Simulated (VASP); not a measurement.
Wanted: the native input for a VASP 6.6.1 run.

| Quantity | Value |
| --- | --- |
| Task | single point |
| Functional | PBEsol |
| Potentials or basis | VASP PAW PBE potentials, release 64 (W_sv) |
| Cutoff | 500 eV |
| k mesh | 8 × 5 × 5 |
| Occupations | fermi-dirac, width 0.1 eV |
| Spin | no spin polarisation |
| Dipole correction | no |
| Further INCAR settings | ALGO = Normal; EDIFF = 1e-06; NBANDS = 36 |

The structure of W lies in POSCAR:

```
W
1.0
    2.8096620000      0.0000000000      0.0000000000
    0.0000000000      4.8638700000      0.0000000000
    0.0000000000      0.0000000000      4.9236950000
W
4
Direct
    0.7931720008      0.5631570005      0.2500000000
    0.2068279992      0.0631570005      0.2500000000
    0.2068279992      0.4368429995      0.7500000000
    0.7931720008      0.9368429995      0.7500000000
```

The input as run:

INCAR

```
SYSTEM = W
ALGO = Normal
EDIFF = 1E-6
ENCUT = 500
GGA = PS
GGA_COMPAT = .False.
ISIF = 2
ISMEAR = -1
LASPH = .True.
LCHARG = .False.
LREAL = .False.
LWAVE = .False.
NBANDS = 36
NELM = 120
PREC = Accurate
SIGMA = 0.1
```

KPOINTS

```
k-points
0
Gamma
  8 5 5
  0 0 0
```

Potentials or basis: VASP PAW PBE potentials, release 64 (W_sv).

Launch:

```sh
$ cat potpaw_PBE.64/W_sv/POTCAR > POTCAR
$ mpirun -np 1 vasp_std > vasp.out
```

Results of the run:

```
Pressure               : -10.2 GPa
Largest force          : 0.058 eV/Å
Band gap on the k mesh : zero (bands 28 and 29 overlap by 1.29 eV)
```

Caveat: the cell stands under tension; the PAW data sets were made with another functional, which shifts forces and pressure a little; spin-orbit coupling is left out, which moves the levels of the heavy elements.

Wall time 2.5 min on 1 thread of Intel Xeon 8481C, on a shared host, peak memory 0.21 GiB.
